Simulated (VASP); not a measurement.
# ZnS (F-43m) in VASP: notebook

ZnS is run at these levels: PBEsol; tasks: elastic constants, vibrations by perturbation theory.

Everything below comes from runs of VASP 6.6.1. Logs are shortened: lines on timing, memory, paths and dates and some standing lists are left out, and cuts for length are marked.

### Step 1. The cell of the first run

It takes space group F-43m (No. 216, cubic). The conventional cell has a = 5.209 Å, b = 5.209 Å, c = 5.209 Å, α = 90.00°, β = 90.00°, γ = 90.00°. Within 3.0 Å of Zn (site symmetry -43m) lie 4 S at 2.26 Å. S (site symmetry -43m) has 4 Zn at 2.26 Å within 3.0 Å.

### Step 2. Elastic constants, PBEsol

Contents of INCAR:

```
SYSTEM = ZnS
ALGO = Normal ; EDIFF = 1E-8
ENCUT = 600 ; GGA = PS
IBRION = 6 ; ISIF = 3
ISMEAR = 0 ; LASPH = .TRUE.
LCHARG = .TRUE. ; LREAL = .FALSE.
LWAVE = .FALSE. ; NELM = 60
NFREE = 2 ; NSW = 1
POTIM = 0.015 ; PREC = Accurate
SIGMA = 0.01
```

Contents of KPOINTS:

```
k-points
0
G
  10 10 10
  0 0 0
```

Contents of POSCAR:

```
ZnS
1.0
    0.0000000000      2.6042856199      2.6042856199
    2.6042856199      0.0000000000      2.6042856199
    2.6042856199      2.6042856199      0.0000000000
Zn S
1 1
Direct
    0.0000000000      0.0000000000      0.0000000000
    0.7500000000      0.7500000000      0.7500000000
```

Potentials or basis: VASP PAW PBE potentials, release 64 (Zn, S).

Started as:

```
cat potpaw_PBE.64/Zn/POTCAR potpaw_PBE.64/S/POTCAR > POTCAR
mpirun -np 1 vasp_std > vasp.out
```

OUTCAR:

```text
SYSTEM = ZnS
   EDIFF = 1E-8
   ENCUT = 600
   GGA = PS
   IBRION = 6
   ISIF = 3
   ISMEAR = 0
   LASPH = .TRUE.
   LREAL = .FALSE.
   NELM = 60
   NFREE = 2
   NSW = 1
   POTIM = 0.015
   PREC = Accurate

 ion  position               nearest neighbor table
   1  0.000  0.000  0.000-   2 2.26   2 2.26   2 2.26   2 2.26
   2  0.750  0.750  0.750-   1 2.26   1 2.26   1 2.26   1 2.26

  LATTYP: Found a face centered cubic cell.
 ALAT       =     5.2085712398

  Lattice vectors:

 A1 = (   0.0000000000,   2.6042856199,   2.6042856199)
 A2 = (   2.6042856199,   0.0000000000,   2.6042856199)
 A3 = (   2.6042856199,   2.6042856199,   0.0000000000)

Analysis of symmetry for initial positions (statically):
=====================================================================
 Subroutine PRICEL returns:
 Original cell was already a primitive cell.

 Routine SETGRP: Setting up the symmetry group for a
 face centered cubic supercell.

 Subroutine GETGRP returns: Found 24 space group operations
 (whereof 24 operations were pure point group operations)
 out of a pool of 48 trial point group operations.

The static configuration has the point symmetry T_d .

Analysis of symmetry for dynamics (positions and initial velocities):
=====================================================================
 Subroutine PRICEL returns:
 Original cell was already a primitive cell.

 Routine SETGRP: Setting up the symmetry group for a
 face centered cubic supercell.

 Subroutine GETGRP returns: Found 24 space group operations
 (whereof 24 operations were pure point group operations)
 out of a pool of 48 trial point group operations.

The dynamic configuration has the point symmetry T_d .

 Subroutine INISYM returns: Found 24 space group operations
 (whereof 24 operations are pure point group operations),
 and found     1 'primitive' translations

----------------------------------------------------------------------------------------

                                     Primitive cell

  volume of cell :      35.3261

  direct lattice vectors                    reciprocal lattice vectors
     0.000000000  2.604285620  2.604285620    -0.191991230  0.191991230  0.191991230
     2.604285620  0.000000000  2.604285620     0.191991230 -0.191991230  0.191991230
     2.604285620  2.604285620  0.000000000     0.191991230  0.191991230 -0.191991230

  length of vectors
     3.683016044  3.683016044  3.683016044     0.332538565  0.332538565  0.332538565

  position of ions in fractional coordinates (direct lattice)
     0.000000000  0.000000000  0.000000000
     0.750000000  0.750000000  0.750000000

  ion indices of the primitive-cell ions
   primitive index   ion index
                 1           1
                 2           2

----------------------------------------------------------------------------------------

 KPOINTS: k-points

Automatic generation of k-mesh.
 Grid dimensions read from file:
 generate k-points for:   10   10   10

 Generating k-lattice:

  Cartesian coordinates                     Fractional coordinates (reciprocal lattice)
    -0.019199123  0.019199123  0.019199123     0.100000000  0.000000000  0.000000000
     0.019199123 -0.019199123  0.019199123     0.000000000  0.100000000  0.000000000
     0.019199123  0.019199123 -0.019199123     0.000000000  0.000000000  0.100000000

  Length of vectors
     0.033253857  0.033253857  0.033253857

  Shift w.r.t. Gamma in fractional coordinates (k-lattice)
     0.000000000  0.000000000  0.000000000

 Subroutine IBZKPT returns following result:
 ===========================================

 Found     47 irreducible k-points:

 Following reciprocal coordinates:
            Coordinates               Weight
  0.000000  0.000000  0.000000      1.000000
  0.100000  0.000000  0.000000      8.000000
  0.200000  0.000000  0.000000      8.000000
  0.300000  0.000000  0.000000      8.000000
  0.400000  0.000000  0.000000      8.000000
  0.500000  0.000000  0.000000      4.000000
[... 53 lines left out ...]
   EFERMI_NEDOS =   21; number of points for ismear=-14 and -15
   IALGO  =     38    algorithm
   IMIX   =      4    mixing-type and parameters
     AMIX     =   0.40;   BMIX     =  1.00
     AMIX_MAG =   1.60;   BMIX_MAG =  1.00
  volume/ion in A,a.u.               =      17.66       119.20
  Fermi-wavevector in a.u.,A,eV,Ry     =   1.307576  2.470961 23.262641  1.709756
  Thomas-Fermi vector in A             =   2.438302
   LORBIT       =      0    0 simple, 1 ext, 2 COOP (PROOUT), +10 PAW based schemes
   GGA     = PS    functional components
   LHFCALC =     F    Hartree Fock is set to
   AEXX    =    0.0000 exact exchange contribution
   IVDW    =     0    specifies the selected vdW correction
   LEPSILON=     F    determine dielectric tensor
   LRPA    =     F    only Hartree local field effects (RPA)
 finite differences with symmetry
 non-spin polarized calculation
 Gauss-broadening in eV      SIGMA  =   0.01
  energy-cutoff  :      600.00
  volume of cell :       35.33
 maximum number of plane-waves:      1243
 NGX is ok and might be reduce to    30
   NGX = 15   NGY = 15   NGZ = 15

--------------------------------------- Ionic step        1  -------------------------------------------

 number of electron      17.9999998 magnetization

 Free energy of the ion-electron system (eV)
  ---------------------------------------------------
  ext. energy  EPLUGINS =         0.00000000
  ---------------------------------------------------
  free energy    TOTEN  =        -7.51244083 eV

  energy without entropy =       -7.51244083  energy(sigma->0) =       -7.51244083

------------------------ aborting loop because EDIFF is reached ----------------------------------------

  FORCE on cell =-STRESS in cart. coord.  units (eV):
  Direction    XX          YY          ZZ          XY          YZ          ZX
  --------------------------------------------------------------------------------------
  -------------------------------------------------------------------------------------
  Total        1.8181979      1.8181979      1.8181979      0.0000000      0.0000000      0.0000000
  in kB       82.4623870     82.4623870     82.4623870      0.0000000      0.0000000      0.0000000
  external PRESSURE =      82.4623870 kB  Pullay stress =       0.0000000 kB
[... 89 lines left out ...]
  FREE ENERGIE OF THE ION-ELECTRON SYSTEM (eV)
  ---------------------------------------------------
  free  energy   TOTEN  =        -7.4817054899 eV

  energy  without entropy=       -7.4817054899  energy(sigma->0) =       -7.48170549

[... ionic steps 4 to 14 ...]

--------------------------------------- Ionic step       15  -------------------------------------------

 number of electron      17.9999999 magnetization

------------------------ aborting loop because EDIFF is reached ----------------------------------------
[... 67 lines left out ...]
--------------------------------------- Ionic step       17  -------------------------------------------

 number of electron      17.9999999 magnetization

 Free energy of the ion-electron system (eV)
  ---------------------------------------------------
  ext. energy  EPLUGINS =         0.00000000
  ---------------------------------------------------
  free energy    TOTEN  =        -7.51151851 eV

  energy without entropy =       -7.51151851  energy(sigma->0) =       -7.51151851

 E-fermi :   3.2256     XC(G=0): -10.3776

 val. band max:        3.1276119630   @ k =   0.0000   0.0000   0.0000
 cond. band min:       5.5855722366   @ k =   0.0000   0.0000   0.0000
 fundamental gap:      2.4579602737
 Fermi energy:         3.2255608021

 k-point     1 :       0.0000    0.0000    0.0000
  band No.  band energies     occupation
      1     -10.8809      2.00000
      2      -3.7908      2.00000
      3      -3.7764      2.00000
      4      -3.7618      2.00000
      5      -3.1382      2.00000
      6      -3.1380      2.00000
      7       3.1032      2.00000
      8       3.1163      2.00000
      9       3.1276      2.00000
     10       5.5856      0.00000
     11       9.3124      0.00000
     12       9.3186      0.00000
     13       9.3264      0.00000
[... 354 lines left out ...]
  band No.  band energies     occupation
      1      -9.6841      2.00000
      2      -3.8944      2.00000
      3      -3.4711      2.00000
      4      -3.4647      2.00000
      5      -3.1238      2.00000
      6      -3.0606      2.00000
      7      -0.9646      2.00000
      8       0.7079      2.00000
      9       0.9722      2.00000
     10       6.8330      0.00000
     11       7.8051      0.00000
     12      12.1586      0.00000
     13      13.0728      0.00000

 [... further k-points ...]
[... 5 lines left out ...]
  --------------------------------------------------------------------------------------
  -------------------------------------------------------------------------------------
  Total        1.8185054      1.8216361      1.8216361      0.0000000     -0.1457783      0.0000000
  in kB       82.4763328     82.6183213     82.6183213      0.0000000     -6.6116168      0.0000000
  external PRESSURE =      82.5709918 kB  Pullay stress =       0.0000000 kB
[... 17 lines left out ...]
  FREE ENERGIE OF THE ION-ELECTRON SYSTEM (eV)
  ---------------------------------------------------
  free  energy   TOTEN  =        -7.5115185117 eV

  energy  without entropy=       -7.5115185117  energy(sigma->0) =       -7.51151851

 INTERNAL STRAIN TENSORS FROM STRAINED CELLS
 ============================================

 INTERNAL STRAIN TENSOR FOR ION    1 for displacements in x,y,z  (eV/Angst):
          X           Y           Z          XY          YZ          ZX
  --------------------------------------------------------------------------------
  x    -0.00000    -0.00000    -0.00000     0.00000    -9.72426    -0.00000
  y    -0.00000     0.00000    -0.00000     0.00000     0.00000    -9.72472
  z    -0.00000     0.00000     0.00000    -9.72455     0.00000     0.00000

 INTERNAL STRAIN TENSORS FROM DISPLACED ATOMS
 ============================================

 INTERNAL STRAIN TENSOR FOR ION    1 for displacements in x,y,z  (eV/Angst):
          X           Y           Z          XY          YZ          ZX
  --------------------------------------------------------------------------------
  x    -0.00000    -0.00000    -0.00000     0.00000    -9.71637     0.00000
  y    -0.00000    -0.00000    -0.00000     0.00000     0.00000    -9.71637
  z    -0.00000    -0.00000    -0.00000    -9.71637     0.00000     0.00000

 INTERNAL STRAIN TENSOR FOR ION    2 for displacements in x,y,z  (eV/Angst):
          X           Y           Z          XY          YZ          ZX
  --------------------------------------------------------------------------------
  x     0.00000     0.00000     0.00000     0.00000     9.72035     0.00000
  y     0.00000    -0.00000     0.00000     0.00000     0.00000     9.72035
  z     0.00000     0.00000     0.00000     9.72035     0.00000     0.00000

 Eigenvectors and eigenvalues of the dynamical matrix
 ----------------------------------------------------

   1 f  =    9.650809 THz    60.637819 2PiTHz  321.916326 cm-1    39.912520 meV
             X         Y         Z           dx          dy          dz
      0.000000  0.000000  0.000000     0.000000    0.573531    0.000000
      3.906428  3.906428  3.906428     0.000000   -0.819184    0.000000
[... 21 lines left out ...]
   6 f/i=    0.000953 THz     0.005990 2PiTHz    0.031800 cm-1     0.003943 meV
             X         Y         Z           dx          dy          dz
      0.000000  0.000000  0.000000     0.000000    0.000000    0.819184
      3.906428  3.906428  3.906428     0.000000    0.000000    0.573531

--------------------------------------------------------------------------------------------------------

 ELASTIC MODULI CONTR FROM IONIC RELAXATION (kBar)
 Direction    XX          YY          ZZ          XY          YZ          ZX
 --------------------------------------------------------------------------------
 XX          -0.0000     -0.0000     -0.0000     -0.0000     -0.0000     -0.0000
 YY          -0.0000     -0.0000     -0.0000     -0.0000     -0.0000     -0.0000
 ZZ          -0.0000     -0.0000     -0.0000     -0.0000     -0.0000     -0.0000
 XY          -0.0000     -0.0000     -0.0000   -522.4665      0.0000      0.0000
 YZ          -0.0000     -0.0000     -0.0000      0.0000   -522.4665     -0.0000
 ZX          -0.0000     -0.0000     -0.0000      0.0000     -0.0000   -522.4665
 --------------------------------------------------------------------------------

 TOTAL ELASTIC MODULI (kBar)
 Direction    XX          YY          ZZ          XY          YZ          ZX
 --------------------------------------------------------------------------------
 XX        1300.1885    927.9600    927.9600     -0.0000     -0.0000     -0.0000
 YY         927.9600   1300.1885    927.9600     -0.0000     -0.0000     -0.0000
 ZZ         927.9600    927.9600   1300.1885     -0.0000     -0.0000     -0.0000
 XY          -0.0000     -0.0000     -0.0000    474.9021      0.0000      0.0000
 YZ          -0.0000     -0.0000     -0.0000      0.0000    474.9021     -0.0000
 ZX          -0.0000     -0.0000     -0.0000      0.0000     -0.0000    474.9021
 --------------------------------------------------------------------------------
```

Wall time 11 min (1 thread of AMD EPYC 9R45 (Zen 5), shared host); peak memory 0.37 GiB.

Results:

```
Elastic constants C11, C12, C44                         : 138, 101, 47 GPa
Voigt bulk modulus                                      : 113 GPa
Highest phonon frequency at Γ, LO-TO splitting left out : 322 cm⁻¹
```

Phonon frequencies in cm⁻¹ (negative: imaginary):
```
              q point        frequencies
(0.000, 0.000, 0.000)  0 0 0 322 322 322
```

Elastic tensor in Voigt notation (GPa, in the Cartesian axes of the cell as first typed):
```
138 101 101   0   0   0
101 138 101   0   0   0
101 101 138   0   0   0
  0   0   0  47   0   0
  0   0   0   0  47   0
  0   0   0   0   0  47
```

Clamped-ion elastic tensor (GPa):
```
138 101 101   0   0   0
101 138 101   0   0   0
101 101 138   0   0   0
  0   0   0 100   0   0
  0   0   0   0 100   0
  0   0   0   0   0 100
```

Note on the elastic constants: the cell is under a pressure of 8.2 GPa, the mean of the first three numbers on OUTCAR's first "in kB" line. By convention, VASP's IBRION = 6 tables give the curvature of the energy in logarithmic strain, while the moduli and stability follow from the slopes of stress against strain. In a stressed cell the two differ by the pressure in the nine constants of the upper-left block (C11, C12, …, C33). So 8.2 GPa was added to those nine, and the others, such as C44, are unchanged. That makes C11 138 GPa in place of 130, and the Voigt bulk modulus 113 GPa in place of 105. The table in the OUTCAR excerpt is as VASP printed it.

Caveat: the cell is under stress, which shifts elastic constants; the PAW data sets were made with another functional, which shifts forces and pressure a little.

### Step 3. Elastic constants, PBEsol

This run uses another cell than the first one, of 18.55 Å³/atom, 1.050 times its volume.

Contents of INCAR:

```
  PREC = Accurate
  ENCUT = 600
  EDIFF = 1E-8
  ISMEAR = 0
  SIGMA = 0.01
  LREAL = False
  LASPH = True
  NELM = 100
  ALGO = Normal
  ISIF = 3
  LWAVE = False
  LCHARG = False
  GGA = PS
  NBANDS = 16
  IBRION = 6
  NFREE = 2
  POTIM = 0.015
  NSW = 1
```

Contents of KPOINTS:

```
regular mesh
0
Gamma
  10 10 10
```

Contents of POSCAR:

```
ZnS
1.0
    0.0000000000      2.6470444440      2.6470444440
    2.6470444440      0.0000000000      2.6470444440
    2.6470444440      2.6470444440      0.0000000000
Zn S
1 1
Direct
    0.0000000000      0.0000000000      0.0000000000
    0.7500000000      0.7500000000      0.7500000000
```

Potentials or basis: VASP PAW PBE potentials, release 64 (Zn, S).

Started as:

```
cat potpaw_PBE.64/Zn/POTCAR potpaw_PBE.64/S/POTCAR > POTCAR
mpirun -np 1 vasp_std > vasp.out
```

It took 14 min on 1 thread of AMD EPYC 9R45 (Zen 5), shared host; peak memory 0.42 GiB.

It converged, with:

- Elastic constants C11, C12, C44: 120, 79, 48 GPa
- Voigt bulk modulus: 93 GPa
- Highest phonon frequency at Γ, LO-TO splitting left out: 297 cm⁻¹

Phonon frequencies in cm⁻¹ (negative: imaginary):
```
              q point        frequencies
(0.000, 0.000, 0.000)  0 0 0 297 297 297
```

Elastic tensor in Voigt notation (GPa, in the Cartesian axes of the cell as first typed):
```
120  79  79   0   0   0
 79 120  79   0   0   0
 79  79 120   0   0   0
  0   0   0  48   0   0
  0   0   0   0  48   0
  0   0   0   0   0  48
```

Clamped-ion elastic tensor (GPa):
```
120  79  79   0   0   0
 79 120  79   0   0   0
 79  79 120   0   0   0
  0   0   0  84   0   0
  0   0   0   0  84   0
  0   0   0   0   0  84
```

Note on the elastic constants: here the cell is under a pressure of 3.2 GPa, so 3.2 GPa was added to the nine constants of the upper-left block (C11, C12, …, C33). That makes C11 120 GPa in place of 116, and the Voigt bulk modulus 93 GPa in place of 90.

Caveat: the cell is under stress, which shifts elastic constants; the PAW data sets were made with another functional, which shifts forces and pressure a little.

(Continued in part 2 of 2.)
